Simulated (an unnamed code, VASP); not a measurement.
# Mg: VASP beside the unnamed code

Contents of INCAR:

```
SYSTEM = Mg
ALGO     = Fast           ! electronic algorithm
EDIFF    = 1E-6           ! SCF threshold, eV
ENCUT    = 520            ! plane-wave cutoff, eV
GGA      = PE             ! functional
ISIF     = 2              ! what is computed and relaxed
ISMEAR   = 0              ! smearing method
LASPH    = .TRUE.         ! aspherical terms in the spheres
LCHARG   = .TRUE.         ! write CHGCAR
LELF     = .TRUE.         ! ELF
LREAL    = .FALSE.        ! projectors in reciprocal space
LVHAR    = .TRUE.       
LWAVE    = .FALSE.        ! write WAVECAR
NBANDS   = 7              ! bands
NELM     = 100            ! most SCF steps
PREC     = Accurate       ! precision mode
SIGMA    = 0.15           ! smearing width, eV
```

File KPOINTS:

```
k-points
0
G
  18 18 16
  0 0 0
```

File POSCAR:

```
Mg
1.0
    3.0502998005      0.0000000000      0.0800703698
   -1.5251499003      2.6416371164     -0.0400351849
    0.0799269862      0.0000000000      3.0448375700
Mg
1
Direct
    0.0000000000      0.0000000000      0.0000000000
```

Input for the unnamed code:

```yaml
crystal:
  lattice:
    - [3.0502998005, 0.0, 0.0800703698]
    - [-1.5251499003, 2.6416371164, -0.0400351849]
    - [0.0799269862, 0.0, 3.04483757]
  atoms:
    - { symbol: Mg, position: [0.0, 0.0, 0.0] }
basis:
  ecutwfc: 420
kpoints:
  mp_grid: { grid: [18, 18, 16] }
hamiltonian:
  xc: pbe
scf:
  occupations: { method: gaussian, width: 0.15 }
output:
  forces: true
  stress: true
  eigenvalues: true
```

Change from the starting cell: strain +0.0525 x Voigt [0, 0, 0, 0, 1, 0], atoms carried along.

Alike in both runs: task single point; functional PBE; k mesh 18 × 18 × 16; occupations gaussian, width 0.15 eV; no spin polarisation.

```csv
,VASP,unnamed code
version,VASP 6.6.1,unnamed code
potentials or method,"VASP PAW PBE potentials, release 64 (Mg)","scalar-relativistic, plane waves, PAW"
plane-wave cutoff (eV),520,420
valence electrons in the cell,2,10
```

The unnamed code gave:

| Property | Result |
| --- | --- |
| gap on the k mesh at the Fermi level (eV) | none |
| pressure (GPa) | 1.3 |
| traceless stress, the component that is largest in VASP (GPa) | 0.70 |

Which values does VASP return?

gap on the k mesh at the Fermi level (eV): none; pressure (GPa): 1.2; traceless stress, the component that is largest in VASP (GPa): 0.70.

A gap of «none» marks a metal or a gap that the smearing closes. VASP's potentials hold 2 valence electrons a cell and the unnamed code's 10, so a difference there can come from the potentials and not from the codes.
